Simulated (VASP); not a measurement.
A run of VASP 6.6.1 is set up as follows.

Contents of INCAR:

```
SYSTEM = MgO
PREC = Accurate
ENCUT = 520
EDIFF = 1E-6
ISMEAR = 0
SIGMA = 0.02
LREAL = .FALSE.
LASPH = .TRUE.
NELM = 120
ALGO = Normal
ISIF = 2
LWAVE = .FALSE.
LCHARG = .TRUE.
LDIPOL = .TRUE.
IDIPOL = 3
DIPOL = 0.5 0.5 0.500
LELF = .TRUE.
LVHAR = .TRUE.
LVACPOTAV = .TRUE.
NBANDS = 11
GGA_COMPAT = .FALSE.
NELMDL = -8
```

KPOINTS

```
Automatic mesh
0
G
  9 9 1
  0 0 0
```

Contents of POSCAR:

```
MgO
1.0
    3.2910000000      0.0000000000      0.0000000000
   -1.6455000000      2.8500896038      0.0000000000
    0.0000000000      0.0000000000     28.0000000000
Mg O
1 1
Direct
    0.3333333333      0.6666666667      0.5127500000
    0.6666666667      0.3333333333      0.4872500000
```

Potentials or basis: VASP PAW LDA potentials, release 64 (Mg, O).

Launch:

```bash
$ cat potpaw_LDA.64/Mg/POTCAR potpaw_LDA.64/O/POTCAR > POTCAR
$ mpirun -np 1 vasp_std > vasp.out
```

Problem. What does it give for the largest force?

Solution. 3.718 eV/Å.

Problem. What does it give for the band gap on the k mesh?

Solution. 1.11 eV, direct.

Forces in eV/Å, atoms in the order of the input:
```
Mg   0.000  0.000 -3.718
O    0.000  0.000  3.718
```

Time and hardware: the LDA single point behind this (2 atoms in its input) took 65 s of wall time on one MPI rank of AMD EPYC 7R43 (Zen 3). The host was shared with other jobs, which can slow a run.
